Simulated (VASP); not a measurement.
Set up this calculation in VASP 6.6.1, as the native input.

```yaml
Task: single point
Functional: PBE
Potentials_or_basis: VASP PAW PBE potentials, release 64 (Mg, Se)
Cutoff: 600 eV
k_mesh: 6 × 6 × 6
Occupations: gaussian, width 0.1 eV
Spin: no spin polarisation
Dipole_correction: no
Further_INCAR_settings: ALGO = Normal; EDIFF = 1e-06; NBANDS = 11
```

The structure of MgSe lies in POSCAR:

```
MgSe
1.0
    0.0000000000      2.7554777006      2.7554777006
    2.7554777006      0.0000000000      2.7554777006
    2.7554777006      2.7554777006      0.0000000000
Mg Se
1 1
Direct
    0.5000000000      0.5000000000      0.5000000000
    0.0000000000      0.0000000000      0.0000000000
```

The input as run:

INCAR

```
SYSTEM = MgSe
PREC = Accurate
ENCUT = 600
EDIFF = 1E-6
ISMEAR = 0
SIGMA = 0.1
LREAL = .False.
LASPH = .True.
NELM = 120
ALGO = Normal
ISIF = 2
LWAVE = .False.
LCHARG = .False.
GGA = PE
NBANDS = 11
GGA_COMPAT = .False.
```

KPOINTS

```
regular mesh
0
Gamma
  6 6 6
  0 0 0
```

Potentials or basis: VASP PAW PBE potentials, release 64 (Mg, Se).

Launch:

```bash
$ cat potpaw_PBE.64/Mg/POTCAR potpaw_PBE.64/Se/POTCAR > POTCAR
$ mpirun -np 1 vasp_std > vasp.out
```

Results of the run:

```json
{
  "Pressure": "-0.2 GPa",
  "Band gap on the k mesh": "1.74 eV, indirect (least direct gap 2.38 eV)"
}
```

Run time: 5.1 s on 1 thread of Intel(R) Xeon(R) 6975P-C (Granite Rapids) (shared host), peak memory 0.17 GiB.
